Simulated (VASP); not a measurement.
Crystal: Co.

```
Co
1.0
    -1.40414    1.40414    1.40414
     1.40414   -1.40414    1.40414
     1.40414    1.40414   -1.40414
Co
1
Direct
  0.00000 0.00000 0.00000
```

```yaml
Program: VASP 6.6.1
Task: relaxation of cell and atoms
Functional: RPBE
Potentials_or_basis: VASP PAW PBE potentials, release 64 (Co)
Cutoff: 600 eV
k_mesh: 16 × 16 × 16
Occupations: fermi-dirac, width 0.1 eV
Spin: no spin polarisation
```

At the start: pressure -4.8 GPa; volume 11.07 Å³/atom.

Question: Where does the relaxation end?

Answer: Over 3 steps the energy falls by 4.0 meV/atom and the volume is 10.81 Å³/atom (-2.4 %); space group Im-3m (No. 229, to 0.05 Å).

The path:
| step | energy change (eV) | largest force (eV/Å) | pressure (GPa) | volume (Å³) |
| --- | --- | --- | --- | --- |
| 1 | 0.0000 | 0.0000 | -4.80 | 11.07 |
| 2 | 0.0004 | 0.0000 | 5.59 | 10.55 |
| 3 | -0.0040 | 0.0000 | 0.01 | 10.81 |

Final structure:
```
Co
1.0
    -1.39302    1.39302    1.39302
     1.39302   -1.39302    1.39302
     1.39302    1.39302   -1.39302
Co
1
Direct
  0.00000 0.00000 0.00000
```

Caveat: the PAW data sets were made with another functional, which shifts forces and pressure a little; the run has no spin polarisation.

Run time: the RPBE cell relaxation behind this took 45 s on one MPI rank of Intel Xeon Platinum 8259CL (Skylake/Cascade Lake). Launch command: `mpirun -np 1 vasp_std > vasp.out`. The host was shared, so the time is rough.
